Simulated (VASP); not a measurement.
# Bi (P4/mmm) in VASP: single point with LDA

Aim: the single point of Bi with LDA.

Program: VASP 6.6.1. These are calculated values, not measurements. Logs are shortened: lines on timing, memory, paths and dates and some standing lists are left out, and cuts for length are marked.

## Step 1: The cell of the first run

Symmetry: P4/mmm, No. 123, tetragonal system. The conventional cell has a = 4.350 Å, b = 4.350 Å, c = 6.126 Å, α = 90.00°, β = 90.00°, γ = 90.00°. Bi (site symmetry 4/mmm) has 4 Bi at 4.35 Å within 5.7 Å.

## Step 2: Single point, LDA

The input, INCAR:

```
SYSTEM = Bi
PREC = Accurate ; ENCUT = 500
EDIFF = 1E-6 ; ISMEAR = -1
SIGMA = 0.02 ; LREAL = .False.
LASPH = .True. ; NELM = 120
ALGO = Normal ; ISIF = 2
LWAVE = .False. ; LCHARG = .False.
NBANDS = 14 ; GGA_COMPAT = .False.
```

The input, KPOINTS:

```
regular mesh
0
Gamma
  5 5 3
  0 0 0
```

The input, POSCAR:

```
Bi
1.0
    4.3496800000      0.0000000000      0.0000000000
    0.0000000000      4.3496800000      0.0000000000
    0.0000000000      0.0000000000      6.1261100000
Bi
1
Direct
    0.5000000000      0.5000000000      0.5000000000
```

Potentials or basis: VASP PAW LDA potentials, release 64 (Bi_d).

Run with:

```sh
$ cat potpaw_LDA.64/Bi_d/POTCAR > POTCAR
$ mpirun -np 1 vasp_std > vasp.out
```

OUTCAR:

```text
SYSTEM = Bi
   PREC = Accurate
   ENCUT = 500
   EDIFF = 1E-6
   ISMEAR = -1
   LREAL = .False.
   LASPH = .True.
   NELM = 120
   ISIF = 2

 ion  position               nearest neighbor table
   1  0.500  0.500  0.500-

  LATTYP: Found a simple tetragonal cell.
 ALAT       =     4.3496800000
 C/A-ratio  =     1.4084047562

  Lattice vectors:

 A1 = (   4.3496800000,   0.0000000000,   0.0000000000)
 A2 = (   0.0000000000,   4.3496800000,   0.0000000000)
 A3 = (   0.0000000000,   0.0000000000,   6.1261100000)

Analysis of symmetry for initial positions (statically):
=====================================================================
 Subroutine PRICEL returns:
 Original cell was already a primitive cell.

 Routine SETGRP: Setting up the symmetry group for a
 simple tetragonal supercell.

 Subroutine GETGRP returns: Found 16 space group operations
 (whereof 16 operations were pure point group operations)
 out of a pool of 16 trial point group operations.

The static configuration has the point symmetry D_4h.

Analysis of symmetry for dynamics (positions and initial velocities):
=====================================================================
 Subroutine PRICEL returns:
 Original cell was already a primitive cell.

 Routine SETGRP: Setting up the symmetry group for a
 simple tetragonal supercell.

 Subroutine GETGRP returns: Found 16 space group operations
 (whereof 16 operations were pure point group operations)
 out of a pool of 16 trial point group operations.

The dynamic configuration has the point symmetry D_4h.

 Subroutine INISYM returns: Found 16 space group operations
 (whereof 16 operations are pure point group operations),
 and found     1 'primitive' translations

----------------------------------------------------------------------------------------

                                     Primitive cell

  volume of cell :     115.9043

  direct lattice vectors                    reciprocal lattice vectors
     4.349680000  0.000000000  0.000000000     0.229901970  0.000000000  0.000000000
     0.000000000  4.349680000  0.000000000     0.000000000  0.229901970  0.000000000
     0.000000000  0.000000000  6.126110000     0.000000000  0.000000000  0.163235724

  length of vectors
     4.349680000  4.349680000  6.126110000     0.229901970  0.229901970  0.163235724

  position of ions in fractional coordinates (direct lattice)
     0.500000000  0.500000000  0.500000000

  ion indices of the primitive-cell ions
   primitive index   ion index
                 1           1

----------------------------------------------------------------------------------------

 KPOINTS: regular mesh

Automatic generation of k-mesh.
 Grid dimensions read from file:
 generate k-points for:    5    5    3

 Generating k-lattice:

  Cartesian coordinates                     Fractional coordinates (reciprocal lattice)
     0.045980394  0.000000000  0.000000000     0.200000000  0.000000000  0.000000000
     0.000000000  0.045980394  0.000000000     0.000000000  0.200000000  0.000000000
     0.000000000  0.000000000  0.054411908     0.000000000  0.000000000  0.333333333

  Length of vectors
     0.045980394  0.045980394  0.054411908

  Shift w.r.t. Gamma in fractional coordinates (k-lattice)
     0.000000000  0.000000000  0.000000000

 Subroutine IBZKPT returns following result:
 ===========================================

 Found     12 irreducible k-points:

 Following reciprocal coordinates:
            Coordinates               Weight
  0.000000  0.000000  0.000000      1.000000
  0.200000  0.000000  0.000000      4.000000
  0.400000  0.000000  0.000000      4.000000
  0.200000  0.200000  0.000000      4.000000
  0.400000  0.200000  0.000000      8.000000
  0.400000  0.400000  0.000000      4.000000
  0.000000  0.000000  0.333333      2.000000
  0.200000  0.000000  0.333333      8.000000
  0.400000  0.000000  0.333333      8.000000
  0.200000  0.200000  0.333333      8.000000
  0.400000  0.200000  0.333333     16.000000
  0.400000  0.400000  0.333333      8.000000
   k-points           NKPTS =     12   k-points in BZ     NKDIM =     12   number of bands    NBANDS=     14
   number of dos      NEDOS =    301   number of ions     NIONS =      1
   total plane-waves  NPLWV =  49152
   dimension x,y,z NGX =    32 NGY =   32 NGZ =   48
   dimension x,y,z NGXF=    64 NGYF=   64 NGZF=   96
   ions per type =               1
   NGX,Y,Z   is equivalent  to a cutoff of  12.23, 12.23, 13.03 a.u.
   NGXF,Y,Z  is equivalent  to a cutoff of  24.46, 24.46, 26.05 a.u.
 SYSTEM =  Bi
   PREC   = accura    normal or accurate (medium, high low for compatibility)
   ISTART =      0    job   : 0-new  1-cont  2-samecut
   ICHARG =      2    charge: 1-file 2-atom 10-const
   ISPIN  =      1    spin polarized calculation?
   LNONCOLLINEAR =      F non collinear calculations
   LSORBIT =      F    spin-orbit coupling
   LASPH  =      T    aspherical Exc in radial PAW
   ENCUT  =  500.0 eV  36.75 Ry    6.06 a.u.   7.93  7.93 11.17*2*pi/ulx,y,z
   NELM   =    120;   NELMIN=  2; NELMDL= -5     # of ELM steps
   EDIFF  = 0.1E-05   stopping-criterion for ELM
   LREAL  =      F    real-space projection
   EDIFFG = 0.1E-04   stopping-criterion for IOM
   NSW    =      0    number of steps for IOM
   IBRION =     -1    ionic relax: 0-MD 1-quasi-New 2-CG
   NFREE  =      0    steps in history (QN), initial steepest desc. (CG)
   ISIF   =      2    stress and relaxation
   ISYM   =      2    0-nonsym 1-usesym 2-fastsym
   POTIM  = 0.5000    time-step for ionic-motion
   TEBEG  =    0.0;   TEEND  =   0.0 temperature during run
   PSTRESS=    0.0 pullay stress
   NELECT =      15.0000    total number of electrons
   NUPDOWN=      -1.0000    fix difference up-down
   EMIN   =  10.00;   EMAX   =-10.00  energy-range for DOS
   EFERMI =   0.00;   METHOD = LEGACY
   ISMEAR =    -1;   SIGMA  =   0.02  broadening in eV -4-tet -1-fermi 0-gaus
   EFERMI_NEDOS =   21; number of points for ismear=-14 and -15
   IALGO  =     38    algorithm
   IMIX   =      4    mixing-type and parameters
     AMIX     =   0.40;   BMIX     =  1.00
     AMIX_MAG =   1.60;   BMIX_MAG =  1.00
  volume/ion in A,a.u.               =     115.90       782.16
  Fermi-wavevector in a.u.,A,eV,Ry     =   0.828080  1.564844  9.329731  0.685716
  Thomas-Fermi vector in A             =   1.940394
   LORBIT       =      0    0 simple, 1 ext, 2 COOP (PROOUT), +10 PAW based schemes
   GGA     = CA    functional components
   LHFCALC =     F    Hartree Fock is set to
   AEXX    =    0.0000 exact exchange contribution
   IVDW    =     0    specifies the selected vdW correction
   LEPSILON=     F    determine dielectric tensor
   LRPA    =     F    only Hartree local field effects (RPA)
 non-spin polarized calculation
  energy-cutoff  :      500.00
  volume of cell :      115.90
 maximum number of plane-waves:      2954
 NGX is ok and might be reduce to    32
   NGX = 15   NGY = 15   NGZ = 23

 number of electron      15.0000001 magnetization

 Free energy of the ion-electron system (eV)
  ---------------------------------------------------
  ext. energy  EPLUGINS =         0.00000000
  ---------------------------------------------------
  free energy    TOTEN  =        -1.71058576 eV

  energy without entropy =       -1.69669886  energy(sigma->0) =       -1.70364231

 E-fermi :  -1.6570     XC(G=0):  -5.3051

 val. band max:       -1.6611156727   @ k =   0.2000   0.0000   0.3333
 cond. band min:      -1.6477036735   @ k =   0.4000   0.2000   0.3333
 fundamental gap:      0.0134119991
 Fermi energy:        -1.6569722957

 k-point     1 :       0.0000    0.0000    0.0000
  band No.  band energies     occupation
      1     -24.4228      2.00000
      2     -24.4140      2.00000
      3     -24.3941      2.00000
      4     -24.3941      2.00000
      5     -24.3909      2.00000
      6     -11.9616      2.00000
      7      -1.9639      2.00000
      8      -0.4986      0.00000
      9      -0.4986      0.00000
     10       1.3395      0.00000
     11       3.8072      0.00000
     12       4.8520      0.00000
     13       7.1078      0.00000
     14       8.9335      0.00000

 k-point     2 :       0.2000    0.0000    0.0000
  band No.  band energies     occupation
      1     -24.4197      2.00000
      2     -24.4150      2.00000
      3     -24.3951      2.00000
      4     -24.3940      2.00000
      5     -24.3897      2.00000
      6     -11.8809      2.00000
      7      -1.8148      1.99925
      8      -1.7060      1.84119
      9      -0.3841      0.00000
     10       1.9381      0.00000
     11       4.3829      0.00000
     12       5.8146      0.00000
     13       5.9319      0.00000
     14       7.4601      0.00000

 k-point     3 :       0.4000    0.0000    0.0000
  band No.  band energies     occupation
      1     -24.4165      2.00000
      2     -24.4153      2.00000
      3     -24.3968      2.00000
      4     -24.3939      2.00000
      5     -24.3871      2.00000
      6     -11.7408      2.00000
      7      -2.8937      2.00000
      8      -1.5375      0.00508
      9      -0.1818      0.00000
     10       2.8740      0.00000
     11       4.4783      0.00000
     12       4.7981      0.00000
     13       5.1532      0.00000
     14       7.4469      0.00000

 k-point     4 :       0.2000    0.2000    0.0000
  band No.  band energies     occupation
      1     -24.4164      2.00000
      2     -24.4160      2.00000
      3     -24.3950      2.00000
      4     -24.3950      2.00000
      5     -24.3887      2.00000
      6     -11.8014      2.00000
      7      -1.6812      1.54104
      8      -1.6699      1.31203
      9      -1.4108      0.00001
     10       2.4520      0.00000
     11       5.2591      0.00000
     12       5.7193      0.00000
     13       6.4721      0.00000
     14       6.8249      0.00000

 k-point     5 :       0.4000    0.2000    0.0000
  band No.  band energies     occupation
      1     -24.4176      2.00000
      2     -24.4115      2.00000
      3     -24.3967      2.00000
      4     -24.3949      2.00000
      5     -24.3865      2.00000
      6     -11.6638      2.00000
      7      -2.7331      2.00000
      8      -1.4022      0.00001
      9      -1.2645      0.00000
     10       3.3333      0.00000
     11       4.4311      0.00000
     12       4.7410      0.00000
     13       5.7230      0.00000
     14       6.8891      0.00000

 k-point     6 :       0.4000    0.4000    0.0000
  band No.  band energies     occupation
      1     -24.4193      2.00000
      2     -24.4060      2.00000
      3     -24.3966      2.00000
      4     -24.3966      2.00000
      5     -24.3850      2.00000
      6     -11.5307      2.00000
      7      -2.4555      2.00000
      8      -2.3892      2.00000
      9      -1.1561      0.00000
     10       3.0513      0.00000
     11       4.3652      0.00000
     12       5.3220      0.00000
     13       5.6710      0.00000
     14       6.2430      0.00000

 k-point     7 :       0.0000    0.0000    0.3333
  band No.  band energies     occupation
      1     -24.4227      2.00000
      2     -24.4140      2.00000
      3     -24.3941      2.00000
      4     -24.3941      2.00000
      5     -24.3909      2.00000
      6     -11.9555      2.00000
      7      -2.3038      2.00000
      8      -0.4828      0.00000
      9      -0.4828      0.00000
     10       2.3159      0.00000
     11       3.9048      0.00000
     12       4.9665      0.00000
     13       6.4721      0.00000
     14       7.8688      0.00000

 k-point     8 :       0.2000    0.0000    0.3333
  band No.  band energies     occupation
      1     -24.4197      2.00000
      2     -24.4150      2.00000
      3     -24.3951      2.00000
      4     -24.3940      2.00000
      5     -24.3896      2.00000
      6     -11.8750      2.00000
      7      -2.1339      2.00000
      8      -1.6611      1.10322
      9      -0.3694      0.00000
     10       2.9482      0.00000
     11       4.1327      0.00000
     12       5.4563      0.00000
     13       6.1412      0.00000
     14       7.3661      0.00000

 k-point     9 :       0.4000    0.0000    0.3333
  band No.  band energies     occupation
      1     -24.4165      2.00000
      2     -24.4152      2.00000
      3     -24.3968      2.00000
      4     -24.3939      2.00000
      5     -24.3871      2.00000
      6     -11.7356      2.00000
      7      -2.8528      2.00000
      8      -1.7990      1.99835
      9      -0.1693      0.00000
     10       2.9774      0.00000
     11       4.1770      0.00000
     12       5.3739      0.00000
     13       6.5489      0.00000
     14       7.6988      0.00000

 k-point    10 :       0.2000    0.2000    0.3333
  band No.  band energies     occupation
      1     -24.4164      2.00000
      2     -24.4160      2.00000
      3     -24.3951      2.00000
      4     -24.3950      2.00000
      5     -24.3886      2.00000
      6     -11.7959      2.00000
      7      -1.9700      2.00000
      8      -1.6279      0.37944
      9      -1.3866      0.00000
     10       3.3307      0.00000
     11       4.9144      0.00000
     12       5.6304      0.00000
     13       5.7634      0.00000
     14       6.8767      0.00000

 k-point    11 :       0.4000    0.2000    0.3333
  band No.  band energies     occupation
      1     -24.4176      2.00000
      2     -24.4116      2.00000
      3     -24.3967      2.00000
      4     -24.3949      2.00000
      5     -24.3864      2.00000
      6     -11.6588      2.00000
      7      -2.6950      2.00000
      8      -1.6477      0.77234
      9      -1.2359      0.00000
     10       3.2423      0.00000
     11       4.6340      0.00000
     12       4.8886      0.00000
     13       6.2380      0.00000
     14       6.9564      0.00000

 k-point    12 :       0.4000    0.4000    0.3333
  band No.  band energies     occupation
      1     -24.4193      2.00000
      2     -24.4060      2.00000
      3     -24.3966      2.00000
      4     -24.3966      2.00000
      5     -24.3850      2.00000
      6     -11.5262      2.00000
      7      -2.4231      2.00000
      8      -2.3606      2.00000
      9      -1.3622      0.00000
     10       3.2502      0.00000
     11       3.9566      0.00000
     12       4.4466      0.00000
     13       5.9938      0.00000
     14       6.4245      0.00000

------------------------ aborting loop because EDIFF is reached ----------------------------------------

  FORCE on cell =-STRESS in cart. coord.  units (eV):
  Direction    XX          YY          ZZ          XY          YZ          ZX
  --------------------------------------------------------------------------------------
  -------------------------------------------------------------------------------------
  Total       -3.2465059     -3.2465059     -0.4002256      0.0000000      0.0000000      0.0000000
  in kB      -44.8773679    -44.8773679     -5.5324320      0.0000000      0.0000000      0.0000000
  external PRESSURE =     -31.7623893 kB  Pullay stress =       0.0000000 kB

 VOLUME and BASIS-vectors are now :
 -----------------------------------------------------------------------------
  energy-cutoff  :      500.00
  volume of cell :      115.90
      direct lattice vectors                 reciprocal lattice vectors
     4.349680000  0.000000000  0.000000000     0.229901970  0.000000000  0.000000000
     0.000000000  4.349680000  0.000000000     0.000000000  0.229901970  0.000000000
     0.000000000  0.000000000  6.126110000     0.000000000  0.000000000  0.163235724

 POSITION                                       TOTAL-FORCE (eV/Angst)
 -----------------------------------------------------------------------------------
      2.17484      2.17484      3.06305         0.000000      0.000000      0.000000
 -----------------------------------------------------------------------------------
    total drift:                                0.000000      0.000000     -0.000000

  FREE ENERGIE OF THE ION-ELECTRON SYSTEM (eV)
  ---------------------------------------------------
  free  energy   TOTEN  =        -1.7105857624 eV

  energy  without entropy=       -1.6966988619  energy(sigma->0) =       -1.70364231
```

Wall time 18 s (1 thread of Intel Xeon Platinum 8375C at 2.90GHz (Ice Lake), shared host); peak memory 0.17 GiB.

Results:

| Property | Result |
| --- | --- |
| Free energy | -1.7106 eV |
| Pressure | -3.2 GPa |

Stress tensor (GPa, compression positive):
```
-4.49  0.00  0.00
 0.00 -4.49  0.00
 0.00  0.00 -0.55
```

Levels at points of the mesh, in eV from the Fermi level:
| k point | band 4 | band 5 | band 6 | band 7 | band 8 | band 9 | band 10 | band 11 |
| --- | --- | --- | --- | --- | --- | --- | --- | --- |
| (0.00, 0.00, 0.00) | -22.74 | -22.73 | -10.30 | -0.31 | 1.16 | 1.16 | 3.00 | 5.46 |

Caveat: spin-orbit coupling is left out, which moves the levels of the heavy elements.
